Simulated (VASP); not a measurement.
A run of VASP 6.6.1 is set up as follows.

POSCAR

```
Al2Ru
1.0
   -1.5807629707      1.5969807111      4.2558240651
    1.5463810982     -1.5467208207      4.2245396220
    1.5614469953      1.5274048453     -4.2372475064
Al Ru
2 1
Direct
    0.6367552543      0.6869735162      0.0161113137
    0.3120922035      0.3647170365      0.0264437770
    0.0003896391     -0.0061878737      0.0201273540
```

The input INCAR.step1:

```
SYSTEM = Al2Ru
  PREC = Accurate
  ENCUT = 520
  ISMEAR = 0
  SIGMA = 0.1
  LREAL = .False.
  LASPH = .True.
  NELM = 100
  NBANDS = 17
  GGA = PE
  ALGO = Normal
  EDIFF = 1E-4
  LWAVE = .True.
  LCHARG = .False.
```

The input INCAR.step2:

```
SYSTEM = Al2Ru
  PREC = Accurate
  ENCUT = 520
  EDIFF = 1E-6
  ISMEAR = 0
  SIGMA = 0.1
  LREAL = .False.
  LASPH = .True.
  NELM = 100
  ALGO = Normal
  ISIF = 2
  LWAVE = .False.
  LCHARG = .False.
  METAGGA = R2SCAN
  LMIXTAU = .True.
  NBANDS = 17
  ISTART = 1
```

The input KPOINTS:

```
regular mesh
0
Gamma
  10 10 12
  0 0 0
```

Potentials or basis: VASP PAW PBE potentials, release 64 (Al, Ru_pv).

Run with:

```sh
$ cat potpaw_PBE.64/Al/POTCAR potpaw_PBE.64/Ru_pv/POTCAR > POTCAR
$ cp INCAR.step1 INCAR
$ mpirun -np 1 vasp_std > vasp.out
$ cp INCAR.step2 INCAR
$ mpirun -np 1 vasp_std > vasp.out
```

What does it give for the largest force?

1.082 eV/Å.

Predict the pressure.

-0.1 GPa.

Forces in eV/Å, atoms in the order of the input:
```
Al  -0.244  0.449 -0.949
Al  -0.517  0.282  0.709
Ru   0.761 -0.731  0.240
```

Caveat: the cell differs from its parent crystal (atoms moved at random and the cell strained at random); the stress differs along the axes, from -4 to 2 GPa; the PAW data sets were made with another functional, which shifts forces and pressure a little.

Cost: the r2SCAN single point behind this (3 atoms in its input) took 29 min on one MPI rank of Intel Xeon Platinum 8259CL (Skylake/Cascade Lake). The host was shared with other jobs.
